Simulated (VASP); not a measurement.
Input of a VASP 6.6.1 run:

File INCAR:

```
SYSTEM = ZnS
  PREC = Accurate
  ENCUT = 400
  EDIFF = 1E-6
  ISMEAR = -1
  SIGMA = 0.05
  LREAL = .FALSE.
  LASPH = .TRUE.
  NELM = 120
  ALGO = Normal
  ISIF = 2
  LWAVE = .FALSE.
  LCHARG = .FALSE.
  GGA = PS
  NBANDS = 26
  GGA_COMPAT = .FALSE.
```

Contents of KPOINTS:

```
regular mesh
0
G
  6 4 6
  0 0 0
```

Contents of POSCAR:

```
ZnS
1.0
    2.6781340000     -2.6781340000      0.0000000000
    0.0000000000      0.0000000000      5.3562680000
   -2.6781340000     -2.6781340000      0.0000000000
Zn S
2 2
Direct
    0.0000000000      0.0000000000      0.0000000000
    0.5000000000      0.5000000000      0.5000000000
    0.0000000000      0.2500000000      0.5000000000
    0.5000000000      0.7500000000      0.0000000000
```

Potentials or basis: VASP PAW PBE potentials, release 64 (Zn, S).

The run is started by

```bash
$ cat potpaw_PBE.64/Zn/POTCAR potpaw_PBE.64/S/POTCAR > POTCAR
$ mpirun -np 1 vasp_std > vasp.out
```

Q: Predict the band gap on the k mesh.

A: 2.09 eV.

Q: Estimate the pressure.

A: 0.0 GPa.

Caveat: the PAW data sets were made with another functional, which shifts forces and pressure a little.

The PBEsol single point behind this (4 atoms in its input) took 57 s (wall time) on one MPI rank of Intel Xeon 8481C. The host was shared, so the time is rough.
